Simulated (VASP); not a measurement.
# Al (Fd-3m) in VASP: notebook

The runs below take Al through electric field gradients, with LDA, PBEsol, r2SCAN.

Program: VASP 6.6.1. These are calculated values, not measurements. Logs are shortened: lines on timing, memory, paths and dates and some standing lists are left out, and cuts for length are marked.

### 1 The cell of the first run

Symmetry: Fd-3m, No. 227, cubic system. The conventional cell has a = 6.047 Å, b = 6.047 Å, c = 6.047 Å, α = 90.00°, β = 90.00°, γ = 90.00°. Al (site symmetry -43m) has 4 Al at 2.62 Å within 3.5 Å.

### 2 Electric field gradients, LDA

INCAR

```
  ALGO = Normal
  EDIFF = 1E-8
  ENCUT = 520
  ISIF = 2
  ISMEAR = -1
  LASPH = T
  LCHARG = F
  LEFG = T
  LREAL = F
  LWAVE = F
  NBANDS = 10
  NELM = 100
  PREC = Accurate
  SIGMA = 0.08
```

KPOINTS

```
k-points
0
Gamma
  9 9 9
```

POSCAR

```
Al
1.0
    0.0000000000      3.0233478945      3.0233478945
    3.0233478945      0.0000000000      3.0233478945
    3.0233478945      3.0233478945      0.0000000000
Al
2
Direct
    0.0000000000      0.0000000000      0.0000000000
    0.2500000000      0.2500000000      0.2500000000
```

Potentials or basis: VASP PAW LDA potentials, release 64 (Al).

Launch:

```console
> cat potpaw_LDA.64/Al/POTCAR > POTCAR
> mpirun -np 1 vasp_std > vasp.out
```

OUTCAR:

```text
EDIFF = 1E-8
   ENCUT = 520
   ISIF = 2
   ISMEAR = -1
   LASPH = T
   LREAL = F
   NELM = 100
   PREC = Accurate

 ion  position               nearest neighbor table
   1  0.000  0.000  0.000-   2 2.62   2 2.62   2 2.62   2 2.62
   2  0.250  0.250  0.250-   1 2.62   1 2.62   1 2.62   1 2.62

  LATTYP: Found a face centered cubic cell.
 ALAT       =     6.0466957890

  Lattice vectors:

 A1 = (   0.0000000000,   3.0233478945,   3.0233478945)
 A2 = (   3.0233478945,   0.0000000000,   3.0233478945)
 A3 = (   3.0233478945,   3.0233478945,   0.0000000000)

Analysis of symmetry for initial positions (statically):
=====================================================================
 Subroutine PRICEL returns:
 Original cell was already a primitive cell.

 Routine SETGRP: Setting up the symmetry group for a
 face centered cubic supercell.

 Subroutine GETGRP returns: Found 48 space group operations
 (whereof 24 operations were pure point group operations)
 out of a pool of 48 trial point group operations.

The static configuration has the point symmetry T_d .
 The point group associated with its full space group is O_h .

Analysis of symmetry for dynamics (positions and initial velocities):
=====================================================================
 Subroutine PRICEL returns:
 Original cell was already a primitive cell.

 Routine SETGRP: Setting up the symmetry group for a
 face centered cubic supercell.

 Subroutine GETGRP returns: Found 48 space group operations
 (whereof 24 operations were pure point group operations)
 out of a pool of 48 trial point group operations.

The dynamic configuration has the point symmetry T_d .
 The point group associated with its full space group is O_h .

 Subroutine INISYM returns: Found 48 space group operations
 (whereof 24 operations are pure point group operations),
 and found     1 'primitive' translations

----------------------------------------------------------------------------------------

                                     Primitive cell

  volume of cell :      55.2706

  direct lattice vectors                    reciprocal lattice vectors
     0.000000000  3.023347895  3.023347895    -0.165379578  0.165379578  0.165379578
     3.023347895  0.000000000  3.023347895     0.165379578 -0.165379578  0.165379578
     3.023347895  3.023347895  0.000000000     0.165379578  0.165379578 -0.165379578

  length of vectors
     4.275659596  4.275659596  4.275659596     0.286445832  0.286445832  0.286445832

  position of ions in fractional coordinates (direct lattice)
     0.000000000  0.000000000  0.000000000
     0.250000000  0.250000000  0.250000000

  ion indices of the primitive-cell ions
   primitive index   ion index
                 1           1
                 2           2

----------------------------------------------------------------------------------------

 KPOINTS: k-points

Automatic generation of k-mesh.
 Grid dimensions read from file:
 generate k-points for:    9    9    9

 Generating k-lattice:

  Cartesian coordinates                     Fractional coordinates (reciprocal lattice)
    -0.018375509  0.018375509  0.018375509     0.111111111  0.000000000  0.000000000
     0.018375509 -0.018375509  0.018375509     0.000000000  0.111111111  0.000000000
     0.018375509  0.018375509 -0.018375509     0.000000000  0.000000000  0.111111111

  Length of vectors
     0.031827315  0.031827315  0.031827315

  Shift w.r.t. Gamma in fractional coordinates (k-lattice)
     0.000000000  0.000000000  0.000000000

 Subroutine IBZKPT returns following result:
 ===========================================

 Found     35 irreducible k-points:

 Following reciprocal coordinates:
            Coordinates               Weight
  0.000000  0.000000  0.000000      1.000000
  0.111111  0.000000  0.000000      8.000000
  0.222222  0.000000  0.000000      8.000000
  0.333333  0.000000  0.000000      8.000000
  0.444444  0.000000  0.000000      8.000000
  0.111111  0.111111  0.000000      6.000000
[... 16 lines left out ...]
 -0.333333  0.333333  0.000000     12.000000
  0.444444  0.444444  0.000000      6.000000
 [... further k-points ...]
   k-points           NKPTS =     35   k-points in BZ     NKDIM =     35   number of bands    NBANDS=     10
   number of dos      NEDOS =    301   number of ions     NIONS =      2
   total plane-waves  NPLWV =  32768
   dimension x,y,z NGX =    32 NGY =   32 NGZ =   32
   dimension x,y,z NGXF=    64 NGYF=   64 NGZF=   64
   ions per type =               2
   NGX,Y,Z   is equivalent  to a cutoff of  12.44, 12.44, 12.44 a.u.
   NGXF,Y,Z  is equivalent  to a cutoff of  24.88, 24.88, 24.88 a.u.
 SYSTEM =  unknown system
   PREC   = accura    normal or accurate (medium, high low for compatibility)
   ISTART =      0    job   : 0-new  1-cont  2-samecut
   ICHARG =      2    charge: 1-file 2-atom 10-const
   ISPIN  =      1    spin polarized calculation?
   LNONCOLLINEAR =      F non collinear calculations
   LSORBIT =      F    spin-orbit coupling
   LASPH  =      T    aspherical Exc in radial PAW
   ENCUT  =  520.0 eV  38.22 Ry    6.18 a.u.   7.95  7.95  7.95*2*pi/ulx,y,z
   NELM   =    100;   NELMIN=  2; NELMDL= -5     # of ELM steps
   EDIFF  = 0.1E-07   stopping-criterion for ELM
   LREAL  =      F    real-space projection
   EDIFFG = 0.1E-06   stopping-criterion for IOM
   NSW    =      0    number of steps for IOM
   IBRION =     -1    ionic relax: 0-MD 1-quasi-New 2-CG
   NFREE  =      0    steps in history (QN), initial steepest desc. (CG)
   ISIF   =      2    stress and relaxation
   ISYM   =      2    0-nonsym 1-usesym 2-fastsym
   POTIM  = 0.5000    time-step for ionic-motion
   TEBEG  =    0.0;   TEEND  =   0.0 temperature during run
   PSTRESS=    0.0 pullay stress
   NELECT =       6.0000    total number of electrons
   NUPDOWN=      -1.0000    fix difference up-down
   EMIN   =  10.00;   EMAX   =-10.00  energy-range for DOS
   EFERMI =   0.00;   METHOD = LEGACY
   ISMEAR =    -1;   SIGMA  =   0.08  broadening in eV -4-tet -1-fermi 0-gaus
   EFERMI_NEDOS =   21; number of points for ismear=-14 and -15
   IALGO  =     38    algorithm
   IMIX   =      4    mixing-type and parameters
     AMIX     =   0.40;   BMIX     =  1.00
     AMIX_MAG =   1.60;   BMIX_MAG =  1.00
  volume/ion in A,a.u.               =      27.64       186.49
  Fermi-wavevector in a.u.,A,eV,Ry     =   0.780957  1.475795  8.298110  0.609894
  Thomas-Fermi vector in A             =   1.884376
   LORBIT       =      0    0 simple, 1 ext, 2 COOP (PROOUT), +10 PAW based schemes
   GGA     = CA    functional components
   LHFCALC =     F    Hartree Fock is set to
   AEXX    =    0.0000 exact exchange contribution
   IVDW    =     0    specifies the selected vdW correction
   LEPSILON=     F    determine dielectric tensor
   LRPA    =     F    only Hartree local field effects (RPA)
 non-spin polarized calculation
  energy-cutoff  :      520.00
  volume of cell :       55.27
 maximum number of plane-waves:      1499
   NGX = 15   NGY = 15   NGZ = 15

 number of electron       6.0000000 magnetization

 Free energy of the ion-electron system (eV)
  ---------------------------------------------------
  ext. energy  EPLUGINS =         0.00000000
  ---------------------------------------------------
  free energy    TOTEN  =        -6.77287578 eV

  energy without entropy =       -6.73962745  energy(sigma->0) =       -6.75625161

 E-fermi :   2.6199     XC(G=0):  -8.2932

 val. band max:        2.5911508752   @ k =   0.3333   0.3333   0.0000
 cond. band min:       2.6619748142   @ k =   0.3333   0.2222   0.0000
 fundamental gap:      0.0708239389
 Fermi energy:         2.6199313078

 k-point     1 :       0.0000    0.0000    0.0000
  band No.  band energies     occupation
      1      -5.2384      2.00000
      2       4.7054      0.00000
      3       4.7054      0.00000
      4       4.7054      0.00000
      5       6.5432      0.00000
      6       6.5432      0.00000
      7       6.5432      0.00000
      8       7.6047      0.00000
      9      10.2843      0.00000
     10      10.5171      0.00000

 k-point     2 :       0.1111    0.0000    0.0000
  band No.  band energies     occupation
      1      -5.1032      2.00000
      2       3.5487      0.00002
      3       4.4899      0.00000
      4       4.4899      0.00000
      5       6.5713      0.00000
      6       6.8545      0.00000
      7       6.8545      0.00000
      8       8.4472      0.00000
      9      10.1061      0.00000
     10      10.1061      0.00000
[... 274 lines left out ...]
 k-point    24 :       0.4444    0.4444    0.0000
  band No.  band energies     occupation
      1      -2.4503      2.00000
      2      -1.0023      2.00000
      3       2.2672      1.97595
      4       2.2672      1.97595
      5       4.6085      0.00000
      6       4.8898      0.00000
      7      12.2493      0.00000
      8      12.2493      0.00000
      9      13.6236      0.00000
     10      14.0888      0.00000

 [... further k-points ...]
[... 5 lines left out ...]
  --------------------------------------------------------------------------------------
  -------------------------------------------------------------------------------------
  Total       -0.6286079     -0.6286079     -0.6286079      0.0000000      0.0000000      0.0000000
  in kB      -18.2219991    -18.2219991    -18.2219991      0.0000000      0.0000000      0.0000000
  external PRESSURE =     -18.2219991 kB  Pullay stress =       0.0000000 kB

 VOLUME and BASIS-vectors are now :
 -----------------------------------------------------------------------------
  energy-cutoff  :      520.00
  volume of cell :       55.27
      direct lattice vectors                 reciprocal lattice vectors
     0.000000000  3.023347895  3.023347895    -0.165379578  0.165379578  0.165379578
     3.023347895  0.000000000  3.023347895     0.165379578 -0.165379578  0.165379578
     3.023347895  3.023347895  0.000000000     0.165379578  0.165379578 -0.165379578

 POSITION                                       TOTAL-FORCE (eV/Angst)
 -----------------------------------------------------------------------------------
      0.00000      0.00000      0.00000         0.000000     -0.000000      0.000000
      1.51167      1.51167      1.51167        -0.000000      0.000000     -0.000000
 -----------------------------------------------------------------------------------
    total drift:                               -0.000000      0.000000      0.000000

  FREE ENERGIE OF THE ION-ELECTRON SYSTEM (eV)
  ---------------------------------------------------
  free  energy   TOTEN  =        -6.7728757780 eV

  energy  without entropy=       -6.7396274514  energy(sigma->0) =       -6.75625161

 Electric field gradients (V/A^2)
---------------------------------------------------------------------
 ion       V_xx      V_yy      V_zz      V_xy      V_xz      V_yz
---------------------------------------------------------------------
   1      -0.000     0.000     0.000     0.000     0.000     0.000
   2      -0.000     0.000     0.000     0.000     0.000     0.000
---------------------------------------------------------------------

 Electric field gradients after diagonalization (V/A^2)
 (convention: |V_zz| > |V_xx| > |V_yy|)
----------------------------------------------------------------------
 ion       V_xx      V_yy      V_zz     asymmetry (V_yy - V_xx)/ V_zz
----------------------------------------------------------------------
   1      -0.000    -0.000     0.000       0.000
   2      -0.000    -0.000     0.000       0.000
----------------------------------------------------------------------

           NMR quadrupolar parameters

 Cq : quadrupolar parameter    Cq=e*Q*V_zz/h
 eta: asymmetry parameters     (V_yy - V_xx)/ V_zz
 Q  : nuclear electric quadrupole moment in mb (millibarn)
----------------------------------------------------------------------
 ion       Cq(MHz)       eta       Q (mb)
----------------------------------------------------------------------
   1       0.000       0.000       1.000
   2       0.000       0.000       1.000
----------------------------------------------------------------------
```

It took 10 s on 1 thread of Intel Xeon Platinum 8488C (Sapphire Rapids), shared host; peak memory 0.14 GiB.

Results:

```
Free energy            : -6.7729 eV
Pressure               : -1.8 GPa
Band gap on the k mesh : zero (band 3 reaches 4.71 eV, above the bottom of band 4 at 1.63 eV)
```

Caveat: without QUAD_EFG the Cq values of the log hold for a quadrupole moment of 1 mb, not for the nuclei.

### 3 Electric field gradients, PBEsol

INCAR

```
SYSTEM = Al
  ALGO = Normal
  EDIFF = 1E-8
  ENCUT = 520
  GGA = PS
  ISIF = 2
  ISMEAR = -1
  LASPH = .TRUE.
  LCHARG = .FALSE.
  LEFG = .TRUE.
  LREAL = .FALSE.
  LWAVE = .FALSE.
  NBANDS = 10
  NELM = 100
  PREC = Accurate
  SIGMA = 0.08
```

KPOINTS

```
k-points
0
G
  9 9 9
  0 0 0
```

POSCAR is that of step 2.

Potentials or basis: VASP PAW PBE potentials, release 64 (Al).

Launch:

```console
> cat potpaw_PBE.64/Al/POTCAR > POTCAR
> mpirun -np 1 vasp_std > vasp.out
```

OUTCAR:

```text
SYSTEM = Al
   EDIFF = 1E-8
   ENCUT = 520
   GGA = PS
   ISIF = 2
   ISMEAR = -1
   LASPH = .TRUE.
   LREAL = .FALSE.
   NELM = 100
   PREC = Accurate

 ion  position               nearest neighbor table
   1  0.000  0.000  0.000-   2 2.62   2 2.62   2 2.62   2 2.62
   2  0.250  0.250  0.250-   1 2.62   1 2.62   1 2.62   1 2.62

  LATTYP: Found a face centered cubic cell.
 ALAT       =     6.0466957890

  Lattice vectors:

 A1 = (   0.0000000000,   3.0233478945,   3.0233478945)
 A2 = (   3.0233478945,   0.0000000000,   3.0233478945)
 A3 = (   3.0233478945,   3.0233478945,   0.0000000000)

Analysis of symmetry for initial positions (statically):
=====================================================================
 Subroutine PRICEL returns:
 Original cell was already a primitive cell.

 Routine SETGRP: Setting up the symmetry group for a
 face centered cubic supercell.

 Subroutine GETGRP returns: Found 48 space group operations
[... 500 lines left out ...]
  volume of cell :       55.27
      direct lattice vectors                 reciprocal lattice vectors
     0.000000000  3.023347895  3.023347895    -0.165379578  0.165379578  0.165379578
     3.023347895  0.000000000  3.023347895     0.165379578 -0.165379578  0.165379578
     3.023347895  3.023347895  0.000000000     0.165379578  0.165379578 -0.165379578

 POSITION                                       TOTAL-FORCE (eV/Angst)
 -----------------------------------------------------------------------------------
      0.00000      0.00000      0.00000        -0.000000     -0.000000     -0.000000
      1.51167      1.51167      1.51167         0.000000      0.000000      0.000000
 -----------------------------------------------------------------------------------
    total drift:                               -0.000000     -0.000000      0.000000

  FREE ENERGIE OF THE ION-ELECTRON SYSTEM (eV)
  ---------------------------------------------------
  free  energy   TOTEN  =        -6.5173036816 eV

  energy  without entropy=       -6.4847772112  energy(sigma->0) =       -6.50104045

 Electric field gradients (V/A^2)
---------------------------------------------------------------------
 ion       V_xx      V_yy      V_zz      V_xy      V_xz      V_yz
---------------------------------------------------------------------
   1      -0.000    -0.000    -0.000     0.000     0.000     0.000
   2      -0.000    -0.000    -0.000     0.000     0.000     0.000
---------------------------------------------------------------------

 Electric field gradients after diagonalization (V/A^2)
 (convention: |V_zz| > |V_xx| > |V_yy|)
----------------------------------------------------------------------
 ion       V_xx      V_yy      V_zz     asymmetry (V_yy - V_xx)/ V_zz
----------------------------------------------------------------------
   1      -0.000    -0.000     0.000       0.000
   2      -0.000    -0.000     0.000       0.000
----------------------------------------------------------------------

           NMR quadrupolar parameters

 Cq : quadrupolar parameter    Cq=e*Q*V_zz/h
 eta: asymmetry parameters     (V_yy - V_xx)/ V_zz
 Q  : nuclear electric quadrupole moment in mb (millibarn)
----------------------------------------------------------------------
 ion       Cq(MHz)       eta       Q (mb)
----------------------------------------------------------------------
   1       0.000       0.000       1.000
   2       0.000       0.000       1.000
----------------------------------------------------------------------
```

It took 14 s on 1 thread of Intel Xeon Platinum 8488C (Sapphire Rapids), shared host; peak memory 0.16 GiB.

What came out:

```yaml
Free_energy: -6.5173 eV
Pressure: -1.0 GPa
Band_gap_on_the_k_mesh: zero (band 3 reaches 4.85 eV, above the bottom of band 4 at 1.73 eV)
```

Levels at points of the mesh, in eV from the Fermi level:
| k point | band 1 | band 2 | band 3 | band 4 | band 5 | band 6 | band 7 |
| --- | --- | --- | --- | --- | --- | --- | --- |
| (0.00, 0.00, 0.00) | -7.86 | 2.11 | 2.11 | 2.11 | 3.93 | 3.93 | 3.93 |

Caveat: without QUAD_EFG the Cq values of the log hold for a quadrupole moment of 1 mb, not for the nuclei; the PAW data sets were made with another functional, which shifts forces and pressure a little.

[end of part 1 of 2]
